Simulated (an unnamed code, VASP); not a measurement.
# Al2O3: VASP beside the unnamed code

```
Al O
1.0
     3.05403    0.00000    0.00002
     0.00000    3.53942   -0.00005
     0.00004   -0.00008    9.09338
Al O
4 6
Direct
  0.24313 0.76182 0.87166
  0.24315 0.76181 0.30597
  0.74314 0.51230 0.58882
  0.74315 0.25898 0.08884
  0.74314 0.75010 0.40816
  0.74315 0.75882 0.08886
  0.24314 0.28661 0.58883
  0.74313 0.75009 0.76949
  0.24313 0.25809 0.94692
  0.24315 0.25808 0.23074
```

Alike in both runs: functional PBE; k mesh 8 × 6 × 4; occupations gaussian, width 0.02 eV; no spin polarisation.

The unnamed code relaxed the structure, and its values are those at the end. VASP's run is a single point on that final structure, the one shown.

|  | VASP | unnamed code |
| --- | --- | --- |
| version | VASP 6.6.1 | unnamed code |
| potentials or method | VASP PAW PBE potentials, release 64 (Al, O), cutoff 520 eV | scalar-relativistic, plane waves, PAW |
| valence electrons in the cell | 48 | 48 |

The unnamed code gave:

- gap on the k mesh at the Fermi level (eV): 3.67
- least direct gap on the mesh (eV): 4.19
- pressure (GPa): 0.0
- rms of the force components (eV/Å): 0.002

Question: What did VASP give for the same quantities?

Answer: gap on the k mesh at the Fermi level (eV): 3.65; least direct gap on the mesh (eV): 4.17; pressure (GPa): -0.1; rms of the force components (eV/Å): 0.009.

Run times:

- unnamed code: 61 s of wall time on 1 thread of an Intel Xeon 6975P-C (Granite Rapids), started by `dft run input.yaml --threads 1 --pin off --max-ram 2560MiB --backend cpu --events-out ev --progress --plain --runs-dir out`.

Each time is that of a single run on a shared host, so it is rough. The unnamed code's time covers its whole relaxation, of 4 steps. The unnamed code was a development build.
